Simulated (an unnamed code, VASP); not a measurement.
**Zr2N: VASP beside the unnamed code**

```
Zr N
1.0
     5.36988    0.00000    0.00000
     0.00000    5.36988    0.00000
     0.00000    0.00000    3.27126
Zr N
4 2
Direct
  0.29572 0.29572 0.00000
  0.70428 0.70428 0.00000
  0.79572 0.20428 0.50000
  0.20428 0.79572 0.50000
  0.00000 0.00000 0.00000
  0.50000 0.50000 0.50000
```

Alike in both runs: functional PBEsol; k mesh 4 × 4 × 6; occupations gaussian, width 0.1 eV; no spin polarisation.

The unnamed code relaxed the structure, and its values are those at the end. VASP's run is a single point on that final structure, the one shown.

```csv
,VASP,unnamed code
version,VASP 6.6.1,unnamed code
potentials or method,"VASP PAW PBE potentials, release 64 (Zr_sv, N)","scalar-relativistic, plane waves, PAW"
plane-wave cutoff (eV),520,420
valence electrons in the cell,58,58
```

```csv
,VASP,unnamed code,unnamed code less VASP
gap on the k mesh at the Fermi level (eV),none,none,-
pressure (GPa),0.2,0.0,-0.25
```

VASP's potentials were made for PBE, not for PBEsol. A gap of «none» marks a metal or a gap that the smearing closes.

Time and hardware:

- unnamed code: 36 s of wall time on 1 thread of an Arm Neoverse V1, started by `dft run input.yaml --threads 1 --pin off --max-ram 2560MiB --backend cpu --events-out ev --progress --plain --runs-dir out`.

Each run was timed once on a host shared with other jobs, which can slow it. The unnamed code's time covers its whole relaxation, of 7 steps. The unnamed code was a development build.
